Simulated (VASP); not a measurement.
# BAu (Fm-3m) in VASP: single point with PBE

Aim: the single point of BAu with PBE.

Everything below comes from runs of VASP 6.6.1. Logs are shortened: lines on timing, memory, paths and dates and some standing lists are left out, and cuts for length are marked.

## Step 1: The cell of the first run

Symmetry: Fm-3m, No. 225, cubic system. The conventional cell has a = 3.867 Å, b = 3.867 Å, c = 3.867 Å, α = 90.00°, β = 90.00°, γ = 90.00°. B (site symmetry m-3m) has 6 Au at 1.93 Å within 2.6 Å. Au (site symmetry m-3m) has 6 B at 1.93 Å within 2.6 Å.

The cell was generated, and may not be a known phase.

## Step 2: Single point, PBE

INCAR reads:

```
SYSTEM = BAu
PREC = Accurate ; ENCUT = 500
EDIFF = 1E-6 ; ISMEAR = 0
SIGMA = 0.1 ; LREAL = .FALSE.
LASPH = .TRUE. ; NELM = 120
ALGO = Normal ; ISIF = 2
LWAVE = .FALSE. ; LCHARG = .FALSE.
GGA = PE ; NBANDS = 14
GGA_COMPAT = .FALSE.
```

KPOINTS reads:

```
regular mesh
0
G
  8 8 8
  0 0 0
```

POSCAR reads:

```
BAu
1.0
    0.0000000000      1.9336174700      1.9336174700
    1.9336174700      0.0000000000      1.9336174700
    1.9336174700      1.9336174700      0.0000000000
B Au
1 1
Direct
    0.0000000000      0.0000000000      0.0000000000
    0.5000000000      0.5000000000      0.5000000000
```

Potentials or basis: VASP PAW PBE potentials, release 64 (B, Au).

Run with:

```sh
cat potpaw_PBE.64/B/POTCAR potpaw_PBE.64/Au/POTCAR > POTCAR
mpirun -np 1 vasp_std > vasp.out
```

OUTCAR:

```text
SYSTEM = BAu
   PREC = Accurate
   ENCUT = 500
   EDIFF = 1E-6
   ISMEAR = 0
   LREAL = .FALSE.
   LASPH = .TRUE.
   NELM = 120
   ISIF = 2
   GGA = PE

 ion  position               nearest neighbor table
   1  0.000  0.000  0.000-   2 1.93   2 1.93   2 1.93   2 1.93   2 1.93   2 1.93
   2  0.500  0.500  0.500-   1 1.93   1 1.93   1 1.93   1 1.93   1 1.93   1 1.93

  LATTYP: Found a face centered cubic cell.
 ALAT       =     3.8672349400

  Lattice vectors:

 A1 = (   0.0000000000,   1.9336174700,   1.9336174700)
 A2 = (   1.9336174700,   0.0000000000,   1.9336174700)
 A3 = (   1.9336174700,   1.9336174700,   0.0000000000)

Analysis of symmetry for initial positions (statically):
=====================================================================
 Subroutine PRICEL returns:
 Original cell was already a primitive cell.

 Routine SETGRP: Setting up the symmetry group for a
 face centered cubic supercell.

 Subroutine GETGRP returns: Found 48 space group operations
 (whereof 48 operations were pure point group operations)
 out of a pool of 48 trial point group operations.

The static configuration has the point symmetry O_h .

Analysis of symmetry for dynamics (positions and initial velocities):
=====================================================================
 Subroutine PRICEL returns:
 Original cell was already a primitive cell.

 Routine SETGRP: Setting up the symmetry group for a
 face centered cubic supercell.

 Subroutine GETGRP returns: Found 48 space group operations
 (whereof 48 operations were pure point group operations)
 out of a pool of 48 trial point group operations.

The dynamic configuration has the point symmetry O_h .

 Subroutine INISYM returns: Found 48 space group operations
 (whereof 48 operations are pure point group operations),
 and found     1 'primitive' translations

----------------------------------------------------------------------------------------

                                     Primitive cell

  volume of cell :      14.4591

  direct lattice vectors                    reciprocal lattice vectors
     0.000000000  1.933617470  1.933617470    -0.258582686  0.258582686  0.258582686
     1.933617470  0.000000000  1.933617470     0.258582686 -0.258582686  0.258582686
     1.933617470  1.933617470  0.000000000     0.258582686  0.258582686 -0.258582686

  length of vectors
     2.734548051  2.734548051  2.734548051     0.447878351  0.447878351  0.447878351

  position of ions in fractional coordinates (direct lattice)
     0.000000000  0.000000000  0.000000000
     0.500000000  0.500000000  0.500000000

  ion indices of the primitive-cell ions
   primitive index   ion index
                 1           1
                 2           2

----------------------------------------------------------------------------------------

 KPOINTS: regular mesh

Automatic generation of k-mesh.
 Grid dimensions read from file:
 generate k-points for:    8    8    8

 Generating k-lattice:

  Cartesian coordinates                     Fractional coordinates (reciprocal lattice)
    -0.032322836  0.032322836  0.032322836     0.125000000  0.000000000  0.000000000
     0.032322836 -0.032322836  0.032322836     0.000000000  0.125000000  0.000000000
     0.032322836  0.032322836 -0.032322836     0.000000000  0.000000000  0.125000000

  Length of vectors
     0.055984794  0.055984794  0.055984794

  Shift w.r.t. Gamma in fractional coordinates (k-lattice)
     0.000000000  0.000000000  0.000000000

 Subroutine IBZKPT returns following result:
 ===========================================

 Found     29 irreducible k-points:

 Following reciprocal coordinates:
            Coordinates               Weight
  0.000000  0.000000  0.000000      1.000000
  0.125000  0.000000  0.000000      8.000000
  0.250000  0.000000  0.000000      8.000000
  0.375000  0.000000  0.000000      8.000000
  0.500000  0.000000  0.000000      4.000000
  0.125000  0.125000  0.000000      6.000000
[... 16 lines left out ...]
  0.500000  0.250000  0.125000     48.000000
 -0.375000  0.250000  0.125000     24.000000
 [... further k-points ...]
   k-points           NKPTS =     29   k-points in BZ     NKDIM =     29   number of bands    NBANDS=     14
   number of dos      NEDOS =    301   number of ions     NIONS =      2
   total plane-waves  NPLWV =   8000
   dimension x,y,z NGX =    20 NGY =   20 NGZ =   20
   dimension x,y,z NGXF=    40 NGYF=   40 NGZF=   40
   ions per type =               1   1
   NGX,Y,Z   is equivalent  to a cutoff of  12.16, 12.16, 12.16 a.u.
   NGXF,Y,Z  is equivalent  to a cutoff of  24.32, 24.32, 24.32 a.u.
 SYSTEM =  BAu
   PREC   = accura    normal or accurate (medium, high low for compatibility)
   ISTART =      0    job   : 0-new  1-cont  2-samecut
   ICHARG =      2    charge: 1-file 2-atom 10-const
   ISPIN  =      1    spin polarized calculation?
   LNONCOLLINEAR =      F non collinear calculations
   LSORBIT =      F    spin-orbit coupling
   LASPH  =      T    aspherical Exc in radial PAW
   ENCUT  =  500.0 eV  36.75 Ry    6.06 a.u.   4.99  4.99  4.99*2*pi/ulx,y,z
   NELM   =    120;   NELMIN=  2; NELMDL= -5     # of ELM steps
   EDIFF  = 0.1E-05   stopping-criterion for ELM
   LREAL  =      F    real-space projection
   EDIFFG = 0.1E-04   stopping-criterion for IOM
   NSW    =      0    number of steps for IOM
   IBRION =     -1    ionic relax: 0-MD 1-quasi-New 2-CG
   NFREE  =      0    steps in history (QN), initial steepest desc. (CG)
   ISIF   =      2    stress and relaxation
   ISYM   =      2    0-nonsym 1-usesym 2-fastsym
   POTIM  = 0.5000    time-step for ionic-motion
   TEBEG  =    0.0;   TEEND  =   0.0 temperature during run
   PSTRESS=    0.0 pullay stress
   NELECT =      14.0000    total number of electrons
   NUPDOWN=      -1.0000    fix difference up-down
   EMIN   =  10.00;   EMAX   =-10.00  energy-range for DOS
   EFERMI =   0.00;   METHOD = LEGACY
   ISMEAR =     0;   SIGMA  =   0.10  broadening in eV -4-tet -1-fermi 0-gaus
   EFERMI_NEDOS =   21; number of points for ismear=-14 and -15
   IALGO  =     38    algorithm
   IMIX   =      4    mixing-type and parameters
     AMIX     =   0.40;   BMIX     =  1.00
     AMIX_MAG =   1.60;   BMIX_MAG =  1.00
  volume/ion in A,a.u.               =       7.23        48.79
  Fermi-wavevector in a.u.,A,eV,Ry     =   1.619585  3.060571 35.688816  2.623054
  Thomas-Fermi vector in A             =   2.713662
   LORBIT       =      0    0 simple, 1 ext, 2 COOP (PROOUT), +10 PAW based schemes
   GGA     = PE    functional components
   LHFCALC =     F    Hartree Fock is set to
   AEXX    =    0.0000 exact exchange contribution
   IVDW    =     0    specifies the selected vdW correction
   LEPSILON=     F    determine dielectric tensor
   LRPA    =     F    only Hartree local field effects (RPA)
 non-spin polarized calculation
 Gauss-broadening in eV      SIGMA  =   0.10
  energy-cutoff  :      500.00
  volume of cell :       14.46
 maximum number of plane-waves:       380
   NGX =  9   NGY =  9   NGZ =  9

 number of electron      13.9999998 magnetization

 Free energy of the ion-electron system (eV)
  ---------------------------------------------------
  ext. energy  EPLUGINS =         0.00000000
  ---------------------------------------------------
  free energy    TOTEN  =        -0.23038122 eV

  energy without entropy =       -0.22605185  energy(sigma->0) =       -0.22821654

 E-fermi :  20.3231     XC(G=0): -15.4936

 val. band max:       20.2224712991   @ k =   0.1250   0.0000   0.0000
 cond. band min:      20.3720640858   @ k =  -0.2500   0.3750   0.1250
 fundamental gap:      0.1495927867
 Fermi energy:        20.3231253048

 k-point     1 :       0.0000    0.0000    0.0000
  band No.  band energies     occupation
      1       0.3084      2.00000
      2       9.6261      2.00000
      3       9.6261      2.00000
      4       9.6261      2.00000
      5      11.0754      2.00000
      6      11.0754      2.00000
      7      20.3815      0.40937
      8      20.3815      0.40937
      9      20.3815      0.40937
     10      28.9083      0.00000
     11      37.5396      0.00000
     12      43.7822      0.00000
     13      43.7822      0.00000
     14      43.7822      0.00000

 k-point     2 :       0.1250    0.0000    0.0000
  band No.  band energies     occupation
      1       0.8728      2.00000
      2       9.1952      2.00000
      3       9.6774      2.00000
      4       9.6774      2.00000
      5      10.6942      2.00000
      6      10.6942      2.00000
      7      20.2225      1.84540
      8      21.7374      0.00000
      9      21.7374      0.00000
     10      29.7749      0.00000
     11      37.5001      0.00000
     12      40.5406      0.00000
     13      41.4532      0.00000
     14      41.4532      0.00000

 k-point     3 :       0.2500    0.0000    0.0000
  band No.  band energies     occupation
      1       2.3190      2.00000
      2       8.4790      2.00000
      3       8.6997      2.00000
      4       8.6997      2.00000
      5      11.4279      2.00000
      6      11.4279      2.00000
      7      19.5745      2.00000
      8      24.7924      0.00000
      9      24.7924      0.00000
     10      29.8745      0.00000
     11      36.4751      0.00000
     12      36.8884      0.00000
     13      36.8884      0.00000
     14      40.6514      0.00000
[... 324 lines left out ...]
 k-point    23 :       0.5000    0.2500    0.1250
  band No.  band energies     occupation
      1       4.9319      2.00000
      2       6.5305      2.00000
      3       8.0648      2.00000
      4       8.7883      2.00000
      5      12.4290      2.00000
      6      14.3727      2.00000
      7      18.5866      2.00000
      8      22.5770      0.00000
      9      27.2462      0.00000
     10      30.5327      0.00000
     11      32.9924      0.00000
     12      34.6647      0.00000
     13      38.4370      0.00000
     14      42.7266      0.00000

 k-point    24 :      -0.3750    0.2500    0.1250
  band No.  band energies     occupation
      1       5.6445      2.00000
      2       5.9258      2.00000
      3       8.3969      2.00000
      4       8.7171      2.00000
      5      13.2118      2.00000
      6      15.1698      2.00000
      7      16.5708      2.00000
      8      24.4581      0.00000
      9      25.5251      0.00000
     10      29.4353      0.00000
     11      33.6779      0.00000
     12      36.1962      0.00000
     13      36.9315      0.00000
     14      44.6091      0.00000

 [... further k-points ...]

------------------------ aborting loop because EDIFF is reached ----------------------------------------

  FORCE on cell =-STRESS in cart. coord.  units (eV):
  Direction    XX          YY          ZZ          XY          YZ          ZX
  --------------------------------------------------------------------------------------
  -------------------------------------------------------------------------------------
  Total       33.6331107     33.6331107     33.6331107      0.0000000      0.0000000     -0.0000000
  in kB     3726.7987334   3726.7987334   3726.7987334      0.0000000      0.0000000     -0.0000000
  external PRESSURE =    3726.7987334 kB  Pullay stress =       0.0000000 kB

 VOLUME and BASIS-vectors are now :
 -----------------------------------------------------------------------------
  energy-cutoff  :      500.00
  volume of cell :       14.46
      direct lattice vectors                 reciprocal lattice vectors
     0.000000000  1.933617470  1.933617470    -0.258582686  0.258582686  0.258582686
     1.933617470  0.000000000  1.933617470     0.258582686 -0.258582686  0.258582686
     1.933617470  1.933617470  0.000000000     0.258582686  0.258582686 -0.258582686

 POSITION                                       TOTAL-FORCE (eV/Angst)
 -----------------------------------------------------------------------------------
      0.00000      0.00000      0.00000        -0.000000     -0.000000      0.000000
      1.93362      1.93362      1.93362         0.000000      0.000000     -0.000000
 -----------------------------------------------------------------------------------
    total drift:                                0.000000      0.000000      0.000000

  FREE ENERGIE OF THE ION-ELECTRON SYSTEM (eV)
  ---------------------------------------------------
  free  energy   TOTEN  =        -0.2303812244 eV

  energy  without entropy=       -0.2260518460  energy(sigma->0) =       -0.22821654
```

It took 6.5 s on 1 thread of Intel Xeon (Emerald Rapids), shared host; peak memory 0.13 GiB.

Results:

```
Free energy            : -0.2304 eV
Pressure               : 372.7 GPa
Band gap on the k mesh : zero (bands 7 and 8 overlap by 4.05 eV)
```

Levels at points of the mesh, in eV from the Fermi level:
| k point | band 4 | band 5 | band 6 | band 7 | band 8 | band 9 | band 10 | band 11 |
| --- | --- | --- | --- | --- | --- | --- | --- | --- |
| (0.00, 0.00, 0.00) | -10.70 | -9.25 | -9.25 | 0.06 | 0.06 | 0.06 | 8.59 | 17.22 |
| (0.50, 0.00, 0.00) | -11.09 | -6.99 | -6.99 | -3.16 | 5.61 | 9.58 | 9.58 | 10.78 |
| (0.50, 0.50, 0.00) | -7.54 | -6.01 | -6.01 | -3.31 | -3.31 | 0.78 | 11.05 | 16.57 |

Caveat: the cell stands under pressure; spin-orbit coupling is left out, which moves the levels of the heavy elements.

The gap in the log of VASP goes by the Fermi energy; the results here count the filled bands.